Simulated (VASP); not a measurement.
GaSb (rocksalt type):

```
CELL_PARAMETERS angstrom
0.00000 2.72161 2.72161
2.72161 0.00000 2.72161
2.72161 2.72161 0.00000
ATOMIC_POSITIONS crystal
Ga 0.00000 0.00000 0.00000
Sb 0.50000 0.50000 0.50000
```

- Program: VASP 6.6.1
- Task: relaxation of cell and atoms
- Functional: PBE
- Potentials or basis: VASP PAW PBE potentials, release 64 (Ga_d, Sb)
- Cutoff: 600 eV
- k mesh: 13 × 13 × 13
- Occupations: fermi-dirac, width 0.05 eV
- Spin: no spin polarisation

At the start: pressure 16.7 GPa; volume 20.16 Å³/atom.

**Question.** Where does the relaxation end?

**Answer.** Over 5 steps the energy falls by 181.6 meV/atom and the volume is 24.37 Å³/atom (+20.9 %); space group Fm-3m (No. 225, to 0.1 Å) before and after.

The path:
| step | energy change (eV) | largest force (eV/Å) | pressure (GPa) | volume (Å³) |
| --- | --- | --- | --- | --- |
| 1 | 0.0000 | 0.0000 | 16.65 | 40.32 |
| 2 | -0.2879 | 0.0000 | -4.30 | 53.82 |
| 3 | -0.3631 | 0.0000 | 0.09 | 48.66 |
| 4 | -0.3631 | 0.0000 | -0.10 | 48.83 |
| 5 | -0.3631 | 0.0000 | -0.01 | 48.74 |

Final structure:
```xyz
2
Lattice="0.0000 2.8992 2.8992 2.8992 0.0000 2.8992 2.8992 2.8992 0.0000" Properties=species:S:1:pos:R:3 pbc="T T T"
Ga    0.0000    0.0000    0.0000
Sb    2.8992    2.8992    2.8992
```

Caveat: the volume moved by over 15 % at a fixed basis, so the end points are rough.

Cost: the PBE cell relaxation behind this (2 atoms in its input) needed 64 s (wall time) on one MPI rank of Intel Xeon 6975P-C (Granite Rapids). Launch command: `mpirun -np 1 vasp_std > vasp.out`. The host was shared with other jobs, which can slow a run.
